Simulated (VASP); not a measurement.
A run of VASP 6.6.1 is set up as follows.

INCAR

```
SYSTEM = Mg3Zn4O8
PREC = Accurate ; ENCUT = 520
EDIFF = 1E-6 ; ISMEAR = 0
SIGMA = 0.05 ; LREAL = .FALSE.
LASPH = .TRUE. ; NELM = 120
ALGO = Normal ; ISIF = 2
LWAVE = .FALSE. ; LCHARG = .TRUE.
GGA = PE ; LELF = .TRUE.
LVHAR = .TRUE. ; NELECT = 104.0
NBANDS = 64 ; GGA_COMPAT = .FALSE.
```

KPOINTS

```
Automatic mesh
0
G
  4 4 4
  0 0 0
```

POSCAR

```
Mg3Zn4O8
1.0
   -1.6493974308      2.8568401521     -5.2034203606
   -1.6493974308      2.8568401521      5.2034203606
    6.5975897232     -0.0000000001      0.0000000000
Mg Zn O
3 4 8
Direct
    0.5983793167      0.0732757881      0.1716551048
    0.0841445920      0.5784026895      0.6645933596
    0.5861906701      0.0804487676      0.6645933596
    0.1606161879      0.1737611455      0.3288065305
    0.6550453849      0.6681903426      0.3288065305
    0.1629150350      0.1780601543      0.8409751893
    0.6705002197      0.6650614377      0.8355616573
    0.8666342973      0.7983302648      0.1649645620
    0.3995686299      0.2661963994      0.1657650292
    0.8944105614      0.7728561220      0.6683930249
    0.3955369029      0.2739824635      0.6683930249
    0.9715398898      0.3548479807      0.3456699170
    0.4908219363      0.8741300272      0.3456699170
    0.9650799835      0.3445973717      0.8096773552
    0.4696976893      0.8601110820      0.8298087713
```

Potentials or basis: VASP PAW PBE potentials, release 64 (Mg, Zn, O).

Run with:

```console
$ cat potpaw_PBE.64/Mg/POTCAR potpaw_PBE.64/Zn/POTCAR potpaw_PBE.64/O/POTCAR > POTCAR
$ mpirun -np 1 vasp_std > vasp.out
```

Problem. Predict the largest force.

Solution. 0.106 eV/Å.

Forces in eV/Å, atoms in the order of the input:
```
Mg   0.001  0.001  0.000
Mg  -0.004 -0.003  0.009
Mg  -0.005 -0.002  0.009
Zn  -0.001  0.016 -0.044
Zn   0.014 -0.009 -0.044
Zn   0.001  0.000 -0.034
Zn  -0.022 -0.013  0.001
O    0.023  0.013 -0.047
O    0.003  0.002 -0.079
O   -0.019  0.007 -0.064
O   -0.004 -0.020 -0.064
O    0.016  0.007  0.096
O    0.014  0.011  0.096
O   -0.013 -0.007  0.105
O   -0.001 -0.001  0.060
```

Caveat: the cell carries a net charge on a neutralising background, which shifts energy and pressure; the cell differs from its parent crystal (atoms taken out, then relaxed in part).

Cost: the PBE single point behind this (15 atoms in its input) took 12 min of wall time on one MPI rank of virtual AMD Turin. The host was shared with other jobs.
